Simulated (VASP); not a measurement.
Here is a VASP 6.6.1 calculation.

INCAR

```
SYSTEM = HfPb3S2
PREC     = Accurate       ! precision mode
ENCUT    = 400            ! plane-wave cutoff, eV
EDIFF    = 1E-6           ! SCF threshold, eV
ISMEAR   = 1              ! smearing method
SIGMA    = 0.1            ! smearing width, eV
LREAL    = .False.        ! projectors in reciprocal space
LASPH    = .True.         ! aspherical terms in the spheres
NELM     = 120            ! most SCF steps
ALGO     = Normal         ! electronic algorithm
ISIF     = 2              ! what is computed and relaxed
LWAVE    = .False.        ! write WAVECAR
LCHARG   = .False.        ! write CHGCAR
LDIPOL   = .True.       
IDIPOL   = 3            
DIPOL    = 0.5 0.5 0.520
GGA      = RE             ! functional
IVDW     = 12             ! dispersion correction
NBANDS   = 41             ! bands
GGA_COMPAT= .False.      
NELMDL   = -8
```

The input KPOINTS:

```
Automatic mesh
0
Gamma
  12 12 1
  0 0 0
```

Contents of POSCAR:

```
HfPb3S2
1.0
    3.6095193855      0.0000000000      0.0000000000
   -1.8047596928      3.1259354833      0.0000000000
    0.0000000000      0.0000000000     25.4795301780
Pb S Hf
3 2 1
Direct
    0.0000000000      0.0000000000      0.2747303404
    0.6666666667      0.3333333333      0.3863387836
    0.3333333333      0.6666666667      0.4909814758
    0.6666666667      0.3333333333      0.5974471236
    1.0000000000      0.0000000000      0.7133952751
    0.3333333333      0.6666666667      0.6567728741
```

Potentials or basis: VASP PAW PBE potentials, release 64 (Pb_d, S, Hf_pv).

Command:

```console
$ cat potpaw_PBE.64/Pb_d/POTCAR potpaw_PBE.64/S/POTCAR potpaw_PBE.64/Hf_pv/POTCAR > POTCAR
$ mpirun -np 1 vasp_std > vasp.out
```

**Question.** Estimate the dispersion energy per atom.

**Answer.** -0.590 eV.

**Question.** Estimate the band gap on the k mesh.

**Answer.** Zero (bands 32 and 33 overlap by 1.86 eV).

Forces in eV/Å, atoms in the order of the input:
```
Pb   0.000  0.000  0.002
Pb   0.000  0.000 -0.003
Pb   0.000  0.000 -0.002
S    0.000  0.000  0.064
S    0.000  0.000 -0.061
Hf   0.000  0.000  0.000
```

Caveat: the PAW data sets were made with another functional, which shifts forces and pressure a little; spin-orbit coupling is left out, which moves the levels of the heavy elements.

Run time: the revPBE+D3(BJ) single point behind this (6 atoms in its input) took 7.4 min (wall time) on one MPI rank of Intel Xeon 8481C. The host was shared with other jobs, which can slow a run.
